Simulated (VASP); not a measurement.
# HoNb3I (Pm-3m) in VASP: further runs

HoNb3I is run at these levels: PBE; tasks: single point, relaxation of cell and atoms.

All numbers are computed with VASP 6.6.1; they aren't measurements. Logs are shortened: lines on timing, memory, paths and dates and some standing lists are left out, and cuts for length are marked.

## 1. The cell of the first run

The structure is cubic, space group Pm-3m (No. 221). Conventional cell: a = 5.052 Å, b = 5.052 Å, c = 5.052 Å, α = 90.00°, β = 90.00°, γ = 90.00°. Within 4.7 Å of Ho (site symmetry m-3m) lie 12 Nb at 3.57 Å and 8 I at 4.38 Å. Nb (site symmetry 4/mmm) has 2 I at 2.53 Å within 3.3 Å. Within 3.3 Å of I (site symmetry m-3m) lie 6 Nb at 2.53 Å.

The cell was generated, and may not be a known phase.

## 2. Single point, PBE, collinear spin

INCAR

```
SYSTEM = HoNb3I
ALGO = Normal
EDIFF = 1E-6
ENCUT = 500
GGA = PE
GGA_COMPAT = .FALSE.
ISIF = 2
ISMEAR = 0
ISPIN = 2
LASPH = .TRUE.
LCHARG = .TRUE.
LELF = .TRUE.
LMAXMIX = 6
LORBIT = 11
LREAL = .FALSE.
LVHAR = .TRUE.
LWAVE = .FALSE.
MAGMOM = 0 1 1 1 0
NBANDS = 40
NELM = 200
PREC = Accurate
SIGMA = 0.1
```

KPOINTS

```
k-points
0
G
  4 4 4
  0 0 0
```

POSCAR

```
HoNb3I
1.0
    5.0521409921      0.0000000000      0.0000000000
    0.0000000000      5.0521409921      0.0000000000
    0.0000000000      0.0000000000      5.0521409921
Ho Nb I
1 3 1
Direct
    0.0000000000      0.0000000000      0.0000000000
    0.5000000000      0.5000000000      0.0000000000
    0.5000000000      0.0000000000      0.5000000000
    0.0000000000      0.5000000000      0.5000000000
    0.5000000000      0.5000000000      0.5000000000
```

Potentials or basis: VASP PAW PBE potentials, release 64 (Ho_3, Nb_sv, I), 4f in core.

The run is started by

```console
cat potpaw_PBE.64/Ho_3/POTCAR potpaw_PBE.64/Nb_sv/POTCAR potpaw_PBE.64/I/POTCAR > POTCAR
mpirun -np 1 vasp_std > vasp.out
```

OUTCAR:

```text
SYSTEM = HoNb3I
   EDIFF = 1E-6
   ENCUT = 500
   GGA = PE
   ISIF = 2
   ISMEAR = 0
   ISPIN = 2
   LASPH = .TRUE.
   LORBIT = 11
   LREAL = .FALSE.
   NELM = 200
   PREC = Accurate

 ion  position               nearest neighbor table
   1  0.000  0.000  0.000-
   2  0.500  0.500  0.000-   5 2.53   5 2.53
   3  0.500  0.000  0.500-   5 2.53   5 2.53
   4  0.000  0.500  0.500-   5 2.53   5 2.53
   5  0.500  0.500  0.500-   2 2.53   3 2.53   4 2.53   2 2.53   3 2.53   4 2.53

  LATTYP: Found a simple cubic cell.
 ALAT       =     5.0521409921

  Lattice vectors:

 A1 = (   5.0521409921,   0.0000000000,   0.0000000000)
 A2 = (   0.0000000000,   5.0521409921,   0.0000000000)
 A3 = (   0.0000000000,   0.0000000000,   5.0521409921)

Analysis of symmetry for initial positions (statically):
=====================================================================
 Subroutine PRICEL returns:
 Original cell was already a primitive cell.

 Routine SETGRP: Setting up the symmetry group for a
 simple cubic supercell.

 Subroutine GETGRP returns: Found 48 space group operations
 (whereof 48 operations were pure point group operations)
 out of a pool of 48 trial point group operations.

The static configuration has the point symmetry O_h .

Analysis of symmetry for dynamics (positions and initial velocities):
=====================================================================
 Subroutine PRICEL returns:
 Original cell was already a primitive cell.

 Routine SETGRP: Setting up the symmetry group for a
 simple cubic supercell.

 Subroutine GETGRP returns: Found 48 space group operations
 (whereof 48 operations were pure point group operations)
 out of a pool of 48 trial point group operations.

The dynamic configuration has the point symmetry O_h .

Analysis of structural, dynamic, and magnetic symmetry:
=====================================================================
 Subroutine PRICEL returns:
 Original cell was already a primitive cell.

 Routine SETGRP: Setting up the symmetry group for a
 simple cubic supercell.

 Subroutine GETGRP returns: Found 48 space group operations
 (whereof 48 operations were pure point group operations)
 out of a pool of 48 trial point group operations.

The overall configuration has the point symmetry O_h .

 Subroutine INISYM returns: Found 48 space group operations
 (whereof 48 operations are pure point group operations),
 and found     1 'primitive' translations

----------------------------------------------------------------------------------------

[... 116 lines left out ...]
  energy-cutoff  :      500.00
  volume of cell :      128.95
 maximum number of plane-waves:      3328
 NGX is ok and might be reduce to    40
   NGX = 19   NGY = 19   NGZ = 19

 number of electron      54.9999997 magnetization       0.0042412

 Free energy of the ion-electron system (eV)
  ---------------------------------------------------
  ext. energy  EPLUGINS =         0.00000000
  ---------------------------------------------------
  free energy    TOTEN  =       -30.67973435 eV

  energy without entropy =      -30.64076870  energy(sigma->0) =      -30.66025152

 E-fermi :   7.1245     XC(G=0): -10.5439

 val. band max:        7.0973531011   @ k =   0.5000   0.2500   0.0000
 cond. band min:       7.1689967102   @ k =   0.2500   0.2500   0.0000
 fundamental gap:      0.0716436092
 Fermi energy:         7.1245041423

 spin component 1

 k-point     1 :       0.0000    0.0000    0.0000
  band No.  band energies     occupation
      1     -47.8730      1.00000
      2     -47.8475      1.00000
      3     -47.8475      1.00000
      4     -24.2156      1.00000
      5     -24.2156      1.00000
      6     -24.2156      1.00000
[... 409 lines left out ...]
     38      11.3456      0.00000
     39      11.3456      0.00000
 Fermi energy:         7.1245041423

 spin component 2

 k-point     1 :       0.0000    0.0000    0.0000
  band No.  band energies     occupation
      1     -47.8724      1.00000
      2     -47.8468      1.00000
      3     -47.8468      1.00000
      4     -24.2147      1.00000
      5     -24.2147      1.00000
      6     -24.2147      1.00000
[... 409 lines left out ...]
     38      11.3456      0.00000
     39      11.3456      0.00000
 [bands above 39 left out]

------------------------ aborting loop because EDIFF is reached ----------------------------------------

  FORCE on cell =-STRESS in cart. coord.  units (eV):
  Direction    XX          YY          ZZ          XY          YZ          ZX
  --------------------------------------------------------------------------------------
  -------------------------------------------------------------------------------------
  Total       -0.1000643     -0.1000643     -0.1000643      0.0000000      0.0000000      0.0000000
  in kB       -1.2432646     -1.2432646     -1.2432646      0.0000000      0.0000000      0.0000000
  external PRESSURE =      -1.2432646 kB  Pullay stress =       0.0000000 kB

 VOLUME and BASIS-vectors are now :
 -----------------------------------------------------------------------------
  energy-cutoff  :      500.00
  volume of cell :      128.95
      direct lattice vectors                 reciprocal lattice vectors
     5.052140992  0.000000000  0.000000000     0.197935885  0.000000000  0.000000000
     0.000000000  5.052140992  0.000000000     0.000000000  0.197935885  0.000000000
     0.000000000  0.000000000  5.052140992     0.000000000  0.000000000  0.197935885

 POSITION                                       TOTAL-FORCE (eV/Angst)
 -----------------------------------------------------------------------------------
      0.00000      0.00000      0.00000         0.000000      0.000000      0.000000
      2.52607      2.52607      0.00000         0.000000      0.000000      0.000000
      2.52607      0.00000      2.52607         0.000000      0.000000      0.000000
      0.00000      2.52607      2.52607         0.000000      0.000000      0.000000
      2.52607      2.52607      2.52607         0.000000      0.000000      0.000000
 -----------------------------------------------------------------------------------
    total drift:                                0.000000     -0.000000     -0.000000

  FREE ENERGIE OF THE ION-ELECTRON SYSTEM (eV)
  ---------------------------------------------------
  free  energy   TOTEN  =       -30.6797343464 eV

  energy  without entropy=      -30.6407686972  energy(sigma->0) =      -30.66025152

 total charge

# of ion       s       p       d       tot
------------------------------------------
    1        0.355   6.484   0.817   7.655
    2        2.135   5.969   2.561  10.666
    3        2.135   5.969   2.561  10.666
    4        2.135   5.969   2.561  10.666
    5        1.491   2.813   0.376   4.680
--------------------------------------------------
tot          8.251  27.205   8.877  44.333

 magnetization (x)

# of ion       s       p       d       tot
------------------------------------------
    1       -0.000  -0.000  -0.000  -0.000
    2        0.000   0.000   0.001   0.001
    3        0.000   0.000   0.001   0.001
    4        0.000   0.000   0.001   0.001
    5       -0.000  -0.000   0.000  -0.000
--------------------------------------------------
tot          0.000  -0.000   0.003   0.003
```

stdout:

```text
POSCAR found type information on POSCAR HoNbI
 POSCAR found :  3 types and       5 ions
 scaLAPACK will be used
 LDA part: xc-table for (Slater+PW92), standard interpolation
 POSCAR, INCAR and KPOINTS ok, starting setup
 FFT: planning ... GRIDC
 FFT: planning ... GRID_SOFT
 FFT: planning ... GRID
 WAVECAR not read
 entering main loop
```

It took 87 s on 1 thread of Intel Xeon 6975P-C (Granite Rapids), shared host; peak memory 0.31 GiB.

Results:

| Property | Result |
| --- | --- |
| Free energy | -30.6797 eV |
| Pressure | -0.1 GPa |
| Net moment | 0.00 μB per cell |
| Valence electrons inside the program's atomic spheres | Ho 7.66; Nb 10.67; I 4.68 |

Levels at points of the mesh, in eV from the Fermi level:
Spin up:
| k point | band 24 | band 25 | band 26 | band 27 | band 28 | band 29 | band 30 | band 31 |
| --- | --- | --- | --- | --- | --- | --- | --- | --- |
| (0.00, 0.00, 0.00) | -1.92 | -1.92 | -0.18 | -0.18 | 0.27 | 0.27 | 0.27 | 2.25 |
| (0.50, 0.00, 0.00) | -1.42 | -0.98 | -0.38 | -0.12 | 0.19 | 0.84 | 0.84 | 1.09 |
| (0.50, 0.50, 0.00) | -1.28 | -0.78 | -0.55 | -0.28 | -0.28 | 0.39 | 0.62 | 0.80 |
| (0.50, 0.50, 0.50) | -0.31 | -0.31 | -0.31 | 0.08 | 0.08 | 0.08 | 0.83 | 0.83 |
Spin down:
```
           k point  band 24  band 25  band 26  band 27  band 28  band 29  band 30  band 31
(0.00, 0.00, 0.00)    -1.92    -1.92    -0.18    -0.18     0.27     0.27     0.27     2.25
(0.50, 0.00, 0.00)    -1.42    -0.98    -0.38    -0.12     0.19     0.84     0.84     1.09
(0.50, 0.50, 0.00)    -1.28    -0.78    -0.55    -0.28    -0.28     0.39     0.62     0.80
(0.50, 0.50, 0.50)    -0.31    -0.31    -0.31     0.08     0.08     0.08     0.83     0.83
```

Caveat: the magnetic or orbital state may not be the lowest; the moments typed at the start vanished in this run; spin-orbit coupling is left out, which moves the levels of the heavy elements; the 4f electrons are frozen in the core, so they carry no moment and show no levels.

## 3. Relaxation of cell and atoms, PBE

INCAR

```
PREC = Accurate
ENCUT = 500
EDIFF = 1E-7
ISMEAR = 0
SIGMA = 0.1
LREAL = False
LASPH = True
NELM = 200
ALGO = Normal
ISIF = 3
LWAVE = False
LCHARG = False
GGA = PE
IBRION = 2
NSW = 100
EDIFFG = -0.01
GGA_COMPAT = False
NELMIN = 4
LMAXMIX = 6
```

KPOINTS

```
regular mesh
0
Gamma
  8 8 8
```

POSCAR is that of step 2.

Potentials or basis: VASP PAW PBE potentials, release 64 (Ho_3, Nb_sv, I), 4f in core.

The run is started by

```console
cat potpaw_PBE.64/Ho_3/POTCAR potpaw_PBE.64/Nb_sv/POTCAR potpaw_PBE.64/I/POTCAR > POTCAR
mpirun -np 1 vasp_std > vasp.out
```

Run time: 3.6 min. Hardware: 1 thread of Intel Xeon 6975P-C (Granite Rapids), shared host; peak memory 0.33 GiB.

It converged, with:

```yaml
Free_energy: -30.6694 eV
Relaxed_volume: 25.77 Å³/atom
Relaxed_cell: a = 5.051 Å, b = 5.051 Å, c = 5.051 Å, α = 90.00°, β = 90.00°, γ = 90.00°
Space_group_after_relaxing_to_0.1_Å: Pm-3m (No. 221)
Energy_gained_by_relaxing: 0.0 meV/atom
Ionic_steps: 3
Pressure_after_relaxing: 0.0 GPa
Band_gap_on_the_k_mesh: zero (an odd number of electrons rules out a gap without spin polarisation)
```

Final structure:
```xyz
5
Lattice="5.0507 0.0000 0.0000 0.0000 5.0507 0.0000 0.0000 0.0000 5.0507" Properties=species:S:1:pos:R:3 pbc="T T T"
Ho    0.0000    0.0000    0.0000
Nb    2.5253    2.5253    0.0000
Nb    2.5253    0.0000    2.5253
Nb    0.0000    2.5253    2.5253
I     2.5253    2.5253    2.5253
```

Levels at points of the mesh, in eV from the Fermi level:
```
           k point  band 25  band 26  band 27  band 28  band 29  band 30  band 31  band 32
(0.00, 0.00, 0.00)    -1.91    -0.19    -0.19     0.27     0.27     0.27     2.25     2.25
(0.50, 0.00, 0.00)    -0.97    -0.37    -0.13     0.19     0.84     0.84     1.10     1.30
(0.50, 0.50, 0.00)    -0.77    -0.55    -0.28    -0.28     0.41     0.62     0.80     1.40
(0.50, 0.50, 0.50)    -0.32    -0.32     0.09     0.09     0.09     0.84     0.84     2.13
```

Caveat: spin-orbit coupling is left out, which moves the levels of the heavy elements; the 4f electrons are frozen in the core, so they carry no moment and show no levels; an odd number of electrons without spin polarisation forces a metal; a magnetic or distorted state may lie lower; the run has no spin polarisation.

The gap in the log of VASP goes by the Fermi energy; the results here count the filled bands.